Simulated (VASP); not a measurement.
# Zn3SeS2 (P6_3mc) in VASP: single point with PBE

Aim: the single point of Zn3SeS2 with PBE.

Program: VASP 6.6.1. These are calculated values, not measurements. Logs are shortened: lines on timing, memory, paths and dates and some standing lists are left out, and cuts for length are marked.

## Step 1: The cell of the first run

Symmetry: P6_3mc, No. 186, hexagonal system. The conventional cell has a = 3.912 Å, b = 3.912 Å, c = 19.268 Å, α = 90.00°, β = 90.00°, γ = 120.00°. Within 3.1 Å of Zn (site symmetry 3m) lie 1 S at 2.36 Å and 3 Se at 2.44 Å. Within 3.1 Å of Zn (site symmetry 3m) lie 3 S at 2.38 Å and 1 Se at 2.48 Å. Within 3.1 Å of Zn (site symmetry 3m) lie 4 S at 2.37 to 2.38 Å. Within 3.2 Å of Se (site symmetry 3m) lie 4 Zn at 2.44 to 2.48 Å. Within 3.1 Å of S (site symmetry 3m) lie 4 Zn at 2.36 to 2.38 Å. Within 3.1 Å of S (site symmetry 3m) lie 4 Zn at 2.37 to 2.38 Å.

## Step 2: Single point, PBE

INCAR

```
ALGO     = Normal         # electronic algorithm
EDIFF    = 1E-6           # SCF threshold, eV
ENCUT    = 500            # plane-wave cutoff, eV
GGA      = PE             # functional
GGA_COMPAT= False        
ISIF     = 2              # what is computed and relaxed
ISMEAR   = 0              # smearing method
LASPH    = True           # aspherical terms in the spheres
LCHARG   = False          # write CHGCAR
LREAL    = False          # projectors in reciprocal space
LWAVE    = False          # write WAVECAR
NBANDS   = 66             # bands
NELM     = 120            # most SCF steps
PREC     = Accurate       # precision mode
SIGMA    = 0.1            # smearing width, eV
```

KPOINTS

```
k-points
0
Gamma
  6 6 1
```

POSCAR

```
Zn3SeS2
1.0
    3.9121030000      0.0000000000      0.0000000000
   -1.9560515000      3.3879806000      0.0000000000
    0.0000000000      0.0000000000     19.2675246000
Zn Se S
6 2 4
Direct
    0.3333333000      0.6666667000      0.0068870000
    0.3333333000      0.6666667000      0.3301870000
    0.3333333000      0.6666667000      0.6684450000
    0.6666667000      0.3333333000      0.1684450000
    0.6666667000      0.3333333000      0.5068870000
    0.6666667000      0.3333333000      0.8301870000
    0.3333333000      0.6666667000      0.4591170000
    0.6666667000      0.3333333000      0.9591170000
    0.3333333000      0.6666667000      0.1291390000
    0.3333333000      0.6666667000      0.7912250000
    0.6666667000      0.3333333000      0.2912250000
    0.6666667000      0.3333333000      0.6291390000
```

Potentials or basis: VASP PAW PBE potentials, release 64 (Zn, Se, S).

Run with:

```
$ cat potpaw_PBE.64/Zn/POTCAR potpaw_PBE.64/Se/POTCAR potpaw_PBE.64/S/POTCAR > POTCAR
$ mpirun -np 1 vasp_std > vasp.out
```

OUTCAR:

```text
EDIFF = 1E-6
   ENCUT = 500
   GGA = PE
   ISIF = 2
   ISMEAR = 0
   LASPH = True
   LREAL = False
   NELM = 120
   PREC = Accurate

 ion  position               nearest neighbor table
   1  0.333  0.667  0.007-   9 2.36   8 2.44   8 2.44   8 2.44
   2  0.333  0.667  0.330-  11 2.38  11 2.38  11 2.38   7 2.48
   3  0.333  0.667  0.668-  10 2.37  12 2.38  12 2.38  12 2.38
   4  0.667  0.333  0.168-  11 2.37   9 2.38   9 2.38   9 2.38
   5  0.667  0.333  0.507-  12 2.36   7 2.44   7 2.44   7 2.44
   6  0.667  0.333  0.830-  10 2.38  10 2.38  10 2.38   8 2.48
   7  0.333  0.667  0.459-   5 2.44   5 2.44   5 2.44   2 2.48
   8  0.667  0.333  0.959-   1 2.44   1 2.44   1 2.44   6 2.48
   9  0.333  0.667  0.129-   1 2.36   4 2.38   4 2.38   4 2.38
  10  0.333  0.667  0.791-   3 2.37   6 2.38   6 2.38   6 2.38
  11  0.667  0.333  0.291-   4 2.37   2 2.38   2 2.38   2 2.38
  12  0.667  0.333  0.629-   5 2.36   3 2.38   3 2.38   3 2.38

  LATTYP: Found a hexagonal cell.
 ALAT       =     3.9121030000
 C/A-ratio  =     4.9251066754

  Lattice vectors:

 A1 = (   3.9121030000,   0.0000000000,   0.0000000000)
 A2 = (  -1.9560515000,   3.3879806000,   0.0000000000)
 A3 = (   0.0000000000,   0.0000000000,  19.2675246000)

Analysis of symmetry for initial positions (statically):
=====================================================================
 Subroutine PRICEL returns:
 Original cell was already a primitive cell.

 Routine SETGRP: Setting up the symmetry group for a
 hexagonal supercell.

 Subroutine GETGRP returns: Found 12 space group operations
 (whereof  6 operations were pure point group operations)
 out of a pool of 24 trial point group operations.

The static configuration has the point symmetry C_3v.
 The point group associated with its full space group is C_6v.

Analysis of symmetry for dynamics (positions and initial velocities):
=====================================================================
 Subroutine PRICEL returns:
 Original cell was already a primitive cell.

 Routine SETGRP: Setting up the symmetry group for a
 hexagonal supercell.

 Subroutine GETGRP returns: Found 12 space group operations
 (whereof  6 operations were pure point group operations)
 out of a pool of 24 trial point group operations.

The dynamic configuration has the point symmetry C_3v.
 The point group associated with its full space group is C_6v.

 Subroutine INISYM returns: Found 12 space group operations
 (whereof  6 operations are pure point group operations),
 and found     1 'primitive' translations

----------------------------------------------------------------------------------------

                                     Primitive cell

  volume of cell :     255.3743

  direct lattice vectors                    reciprocal lattice vectors
     3.912103000  0.000000000  0.000000000     0.255616992  0.147580538  0.000000000
    -1.956051500  3.387980600  0.000000000     0.000000000  0.295161076  0.000000000
     0.000000000  0.000000000 19.267524600     0.000000000  0.000000000  0.051900803

  length of vectors
     3.912103000  3.912103017 19.267524600     0.295161077  0.295161076  0.051900803

  position of ions in fractional coordinates (direct lattice)
     0.333333300  0.666666700  0.006887000
     0.333333300  0.666666700  0.330187000
     0.333333300  0.666666700  0.668445000
     0.666666700  0.333333300  0.168445000
     0.666666700  0.333333300  0.506887000
     0.666666700  0.333333300  0.830187000
     0.333333300  0.666666700  0.459117000
     0.666666700  0.333333300  0.959117000
     0.333333300  0.666666700  0.129139000
     0.333333300  0.666666700  0.791225000
     0.666666700  0.333333300  0.291225000
     0.666666700  0.333333300  0.629139000

  ion indices of the primitive-cell ions
   primitive index   ion index
                 1           1
                 2           2
                 3           3
                 4           4
                 5           5
                 6           6
                 7           7
                 8           8
                 9           9
                10          10
                11          11
                12          12

----------------------------------------------------------------------------------------

 KPOINTS: k-points

Automatic generation of k-mesh.
 Grid dimensions read from file:
 generate k-points for:    6    6    1

 Generating k-lattice:

  Cartesian coordinates                     Fractional coordinates (reciprocal lattice)
     0.042602832  0.024596756  0.000000000     0.166666667  0.000000000  0.000000000
     0.000000000  0.049193513  0.000000000     0.000000000  0.166666667  0.000000000
     0.000000000  0.000000000  0.051900803     0.000000000  0.000000000  1.000000000

  Length of vectors
     0.049193513  0.049193513  0.051900803

  Shift w.r.t. Gamma in fractional coordinates (k-lattice)
     0.000000000  0.000000000  0.000000000

 Subroutine IBZKPT returns following result:
 ===========================================

 Found      7 irreducible k-points:

 Following reciprocal coordinates:
            Coordinates               Weight
  0.000000  0.000000  0.000000      1.000000
  0.166667  0.000000  0.000000      6.000000
  0.333333 -0.000000  0.000000      6.000000
  0.500000  0.000000  0.000000      3.000000
  0.166667  0.166667  0.000000      6.000000
  0.333333  0.166667  0.000000     12.000000
  0.333333  0.333333  0.000000      2.000000
   k-points           NKPTS =      7   k-points in BZ     NKDIM =      7   number of bands    NBANDS=     66
   number of dos      NEDOS =    301   number of ions     NIONS =     12
   total plane-waves  NPLWV = 129600
   dimension x,y,z NGX =    30 NGY =   30 NGZ =  144
   dimension x,y,z NGXF=    60 NGYF=   60 NGZF=  288
   ions per type =               6   2   4
   NGX,Y,Z   is equivalent  to a cutoff of  12.75, 12.75, 12.42 a.u.
   NGXF,Y,Z  is equivalent  to a cutoff of  25.50, 25.50, 24.85 a.u.
 SYSTEM =  unknown system
   PREC   = accura    normal or accurate (medium, high low for compatibility)
   ISTART =      0    job   : 0-new  1-cont  2-samecut
   ICHARG =      2    charge: 1-file 2-atom 10-const
   ISPIN  =      1    spin polarized calculation?
   LNONCOLLINEAR =      F non collinear calculations
   LSORBIT =      F    spin-orbit coupling
   LASPH  =      T    aspherical Exc in radial PAW
   ENCUT  =  500.0 eV  36.75 Ry    6.06 a.u.   7.13  7.13 35.13*2*pi/ulx,y,z
   NELM   =    120;   NELMIN=  2; NELMDL= -5     # of ELM steps
   EDIFF  = 0.1E-05   stopping-criterion for ELM
   LREAL  =      F    real-space projection
   EDIFFG = 0.1E-04   stopping-criterion for IOM
   NSW    =      0    number of steps for IOM
   IBRION =     -1    ionic relax: 0-MD 1-quasi-New 2-CG
   NFREE  =      0    steps in history (QN), initial steepest desc. (CG)
   ISIF   =      2    stress and relaxation
   ISYM   =      2    0-nonsym 1-usesym 2-fastsym
   POTIM  = 0.5000    time-step for ionic-motion
   TEBEG  =    0.0;   TEEND  =   0.0 temperature during run
   PSTRESS=    0.0 pullay stress
   NELECT =     108.0000    total number of electrons
   NUPDOWN=      -1.0000    fix difference up-down
   EMIN   =  10.00;   EMAX   =-10.00  energy-range for DOS
   EFERMI =   0.00;   METHOD = LEGACY
   ISMEAR =     0;   SIGMA  =   0.10  broadening in eV -4-tet -1-fermi 0-gaus
   EFERMI_NEDOS =   21; number of points for ismear=-14 and -15
   IALGO  =     38    algorithm
   IMIX   =      4    mixing-type and parameters
     AMIX     =   0.40;   BMIX     =  1.00
     AMIX_MAG =   1.60;   BMIX_MAG =  1.00
  volume/ion in A,a.u.               =      21.28       143.61
  Fermi-wavevector in a.u.,A,eV,Ry     =   1.228826  2.322144 20.544977  1.510013
  Thomas-Fermi vector in A             =   2.363737
   LORBIT       =      0    0 simple, 1 ext, 2 COOP (PROOUT), +10 PAW based schemes
   GGA     = PE    functional components
   LHFCALC =     F    Hartree Fock is set to
   AEXX    =    0.0000 exact exchange contribution
   IVDW    =     0    specifies the selected vdW correction
   LEPSILON=     F    determine dielectric tensor
   LRPA    =     F    only Hartree local field effects (RPA)
 non-spin polarized calculation
 Gauss-broadening in eV      SIGMA  =   0.10
  energy-cutoff  :      500.00
  volume of cell :      255.37
 maximum number of plane-waves:      6525
 NGX is ok and might be reduce to    30

 number of electron     107.9999956 magnetization

 Free energy of the ion-electron system (eV)
  ---------------------------------------------------
  ext. energy  EPLUGINS =         0.00000000
  ---------------------------------------------------
  free energy    TOTEN  =       -39.28193488 eV

  energy without entropy =      -39.28193488  energy(sigma->0) =      -39.28193488

 E-fermi :   2.4254     XC(G=0):  -9.3937

 val. band max:        1.9565800599   @ k =   0.0000   0.0000   0.0000
 cond. band min:       3.4397568228   @ k =   0.0000   0.0000   0.0000
 fundamental gap:      1.4831767629
 Fermi energy:         2.4253939547

 k-point     1 :       0.0000    0.0000    0.0000
  band No.  band energies     occupation
      1     -11.3145      2.00000
      2     -11.1591      2.00000
      3     -11.0958      2.00000
      4     -10.7153      2.00000
      5     -10.7084      2.00000
      6     -10.4771      2.00000
[... 58 lines left out ...]
     65       7.9158      0.00000
     66       8.0166      0.00000

 k-point     2 :       0.1667    0.0000    0.0000
  band No.  band energies     occupation
      1     -11.1503      2.00000
      2     -11.0110      2.00000
      3     -10.9415      2.00000
      4     -10.6061      2.00000
      5     -10.5874      2.00000
      6     -10.3875      2.00000
[... 403 lines left out ...]
     65       8.5570      0.00000
     66       8.6837      0.00000

------------------------ aborting loop because EDIFF is reached ----------------------------------------

  FORCE on cell =-STRESS in cart. coord.  units (eV):
  Direction    XX          YY          ZZ          XY          YZ          ZX
  --------------------------------------------------------------------------------------
  -------------------------------------------------------------------------------------
  Total        0.2232241      0.2232241      0.2046253      0.0000000      0.0000000      0.0000000
  in kB        1.4004724      1.4004724      1.2837868      0.0000000      0.0000000      0.0000000
  external PRESSURE =       1.3615772 kB  Pullay stress =       0.0000000 kB

 VOLUME and BASIS-vectors are now :
 -----------------------------------------------------------------------------
  energy-cutoff  :      500.00
  volume of cell :      255.37
      direct lattice vectors                 reciprocal lattice vectors
     3.912103000  0.000000000  0.000000000     0.255616992  0.147580538  0.000000000
    -1.956051500  3.387980600  0.000000000     0.000000000  0.295161076  0.000000000
     0.000000000  0.000000000 19.267524600     0.000000000  0.000000000  0.051900803

 POSITION                                       TOTAL-FORCE (eV/Angst)
 -----------------------------------------------------------------------------------
     -0.00000      2.25865      0.13270        -0.000000      0.000000      0.005005
     -0.00000      2.25865      6.36189         0.000000     -0.000000     -0.004009
     -0.00000      2.25865     12.87928         0.000000      0.000000     -0.001510
      1.95605      1.12933      3.24552        -0.000000      0.000000     -0.001510
      1.95605      1.12933      9.76646         0.000000     -0.000000      0.005005
      1.95605      1.12933     15.99565        -0.000000      0.000000     -0.004009
     -0.00000      2.25865      8.84605         0.000000      0.000000     -0.004582
      1.95605      1.12933     18.47981        -0.000000      0.000000     -0.004582
     -0.00000      2.25865      2.48819        -0.000000      0.000000      0.003007
     -0.00000      2.25865     15.24495        -0.000000     -0.000000      0.002088
      1.95605      1.12933      5.61118         0.000000      0.000000      0.002088
      1.95605      1.12933     12.12195         0.000000     -0.000000      0.003007
 -----------------------------------------------------------------------------------
    total drift:                                0.000064     -0.000039     -0.001362

  FREE ENERGIE OF THE ION-ELECTRON SYSTEM (eV)
  ---------------------------------------------------
  free  energy   TOTEN  =       -39.2819348781 eV

  energy  without entropy=      -39.2819348781  energy(sigma->0) =      -39.28193488
```

Run time: 4.9 min. Hardware: 1 thread of Intel Xeon (Emerald Rapids), shared host; peak memory 0.39 GiB.

Results:

* Free energy: -39.2819 eV
* Pressure: 0.1 GPa
* Largest force: 0.005 eV/Å
* Band gap on the k mesh: 1.48 eV

Forces on the atoms (eV/Å):
```
Zn   0.000  0.000  0.005
Zn   0.000  0.000 -0.004
Zn   0.000  0.000 -0.002
Zn   0.000  0.000 -0.002
Zn   0.000  0.000  0.005
Zn   0.000  0.000 -0.004
Se   0.000  0.000 -0.005
Se   0.000  0.000 -0.005
S    0.000  0.000  0.003
S    0.000  0.000  0.002
S    0.000  0.000  0.002
S    0.000  0.000  0.003
```
